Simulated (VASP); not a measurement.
Set up this calculation in VASP 6.6.1, as the native input.

```
Task                   : single point
Functional             : PBE
Potentials or basis    : VASP PAW PBE potentials, release 64 (Ga_d, As)
Cutoff                 : 500 eV
k mesh                 : 4 × 4 × 4
Occupations            : gaussian, width 0.1 eV
Spin                   : no spin polarisation
Dipole correction      : no
Further INCAR settings : ALGO = Normal; EDIFF = 1e-06; NBANDS = 32
```

The structure of GaAs2 lies in POSCAR:

```
GaAs2
1.0
   -3.9294091924      3.9294091924      2.4104101495
    3.9294091924     -3.9294091924      2.4104101495
    3.9294091924      3.9294091924     -2.4104101495
Ga As
2 4
Direct
    0.0000000000      0.0000000000      0.0000000000
    0.7500000000      0.2500000000      0.5000000000
    0.3750000000      0.5713782768      0.6963782768
    0.3213782768      0.1250000000      0.6963782768
    0.8750000000      0.6786217232      0.3036217232
    0.4286217232      0.6250000000      0.3036217232
```

These files were run (other wordings do the same):

INCAR

```
ALGO = Normal ; EDIFF = 1E-6
ENCUT = 500 ; GGA = PE
GGA_COMPAT = False ; ISIF = 2
ISMEAR = 0 ; LASPH = True
LCHARG = False ; LREAL = False
LWAVE = False ; NBANDS = 32
NELM = 120 ; PREC = Accurate
SIGMA = 0.1
```

KPOINTS

```
k-points
0
Gamma
  4 4 4
```

Potentials or basis: VASP PAW PBE potentials, release 64 (Ga_d, As).

The run is started by

```bash
$ cat potpaw_PBE.64/Ga_d/POTCAR potpaw_PBE.64/As/POTCAR > POTCAR
$ mpirun -np 1 vasp_std > vasp.out
```

Results of the run:

| Item | Value |
| --- | --- |
| Pressure | 0.2 GPa |
| Largest force | 0.060 eV/Å |
| Band gap on the k mesh | zero (bands 23 and 24 overlap by 0.55 eV) |

Caveat: the k points lie up to 0.38 Å⁻¹ apart, too coarse for converged energies and pressures of a metal; semilocal functionals underestimate gaps, and a narrow one can read as zero.

Run time: 71 s on 1 thread of Intel Xeon 8481C, on a shared host, peak memory 0.33 GiB.
